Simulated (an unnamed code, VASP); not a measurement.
This is a calculation of BN for the unnamed code.

Contents of input.yaml:

```yaml
crystal:
  lattice:
    - [2.49824, 0.0, 0.0]
    - [-1.24912, 2.1635393048, 0.0]
    - [0.0, 0.0, 6.6357]
  atoms:
    - { symbol: "N", position: [0.6666666667, 0.3333333333, 0.25] }
    - { symbol: "N", position: [0.3333333333, 0.6666666667, 0.75] }
    - { symbol: B, position: [0.6666666667, 0.3333333333, 0.75] }
    - { symbol: B, position: [0.3333333333, 0.6666666667, 0.25] }
hamiltonian:
  xc: pbe0
  pseudopotentials: { kind: paw }
kpoints:
  mp_grid: { grid: [6, 6, 2] }
scf:
  occupations: { method: fermi_dirac, width: 0.05 }
output:
  forces: true
  stress: true
  eigenvalues: true
relax:
  f_tol: 0.01
  max_steps: 40
  cell: { stress_tol: 0.05 }
```

Potentials or basis: unnamed-code PAW.

The run is started by

```console
$ dft run input.yaml --threads 2 --pin off --max-ram 5632MiB --backend cpu --events-out ev --progress --plain --runs-dir out
```

Translate it to VASP 6.6.1. Potentials there: VASP PAW PBE potentials, release 64 (N, B).

As run (the cutoff follows the program's own potentials):

Contents of POSCAR:

```
BN
1.0
    2.4982400000      0.0000000000      0.0000000000
   -1.2491200000      2.1635393048      0.0000000000
    0.0000000000      0.0000000000      6.6357000000
N B
2 2
Direct
    0.6666666667      0.3333333333      0.2500000000
    0.3333333333      0.6666666667      0.7500000000
    0.6666666667      0.3333333333      0.7500000000
    0.3333333333      0.6666666667      0.2500000000
```

Contents of INCAR.step1:

```
PREC = Accurate ; ENCUT = 600
EDIFF = 1E-5 ; ISMEAR = -1
SIGMA = 0.05 ; LREAL = F
LASPH = T ; NELM = 60
ALGO = Normal ; LWAVE = T
LCHARG = F ; GGA = PE
NBANDS = 16
```

INCAR.step2

```
PREC = Accurate ; ENCUT = 600
EDIFF = 1E-7 ; ISMEAR = -1
SIGMA = 0.05 ; LREAL = F
LASPH = T ; NELM = 60
ALGO = Normal ; ISIF = 3
LWAVE = F ; LCHARG = F
GGA = PE ; LHFCALC = T
AEXX = 0.25 ; PRECFOCK = Normal
IBRION = 2 ; NSW = 60
EDIFFG = -0.01 ; ISTART = 1
```

Contents of KPOINTS:

```
regular mesh
0
Gamma
  6 6 2
```

Potentials or basis: VASP PAW PBE potentials, release 64 (N, B).

The run is started by

```sh
$ cat potpaw_PBE.64/N/POTCAR potpaw_PBE.64/B/POTCAR > POTCAR
$ cp INCAR.step1 INCAR
$ mpirun -np 1 vasp_std > vasp.out
$ cp INCAR.step2 INCAR
$ mpirun -np 1 vasp_std > vasp.out
```

Both were run:

|  | VASP | unnamed code | unnamed code less VASP |
| --- | --- | --- | --- |
| gap on the k mesh at the Fermi level, each at its own relaxed structure (eV) | 6.54 | 6.33 | -0.211 |
| relaxed volume (Å³/atom) | 10.00 | 10.71 | +0.718 |
| relaxed length of the cell vector where the two differ most in proportion (Å) | 7.412 | 7.948 | +0.5366 |

One of these differences is far larger than is usual between the two programs; its cause wasn't traced.

The k mesh is coarse, so the values compare programs but aren't converged. Noted on the unnamed code's run: the volume moved by over 15 %; the plane-wave basis is chosen anew once the cell has moved, so the energies of steps on either side of that aren't comparable.

How long it took:

|  | unnamed code | VASP |
| --- | --- | --- |
| wall time | 137 s | not given |
| run on | 2 threads | 1 core |
| processor | Arm Neoverse V1 | Intel Xeon Platinum 8559C (Emerald Rapids) |
| launch command | `dft run input.yaml --threads 2 --pin off --max-ram 5632MiB --backend cpu --events-out ev --progress --plain --runs-dir out` | `mpirun -np 1 vasp_std > vasp.out` |

Each time is that of a single run on a shared host, so it is rough. The unnamed code's time covers its whole relaxation, of 23 steps. The unnamed code was a development build.
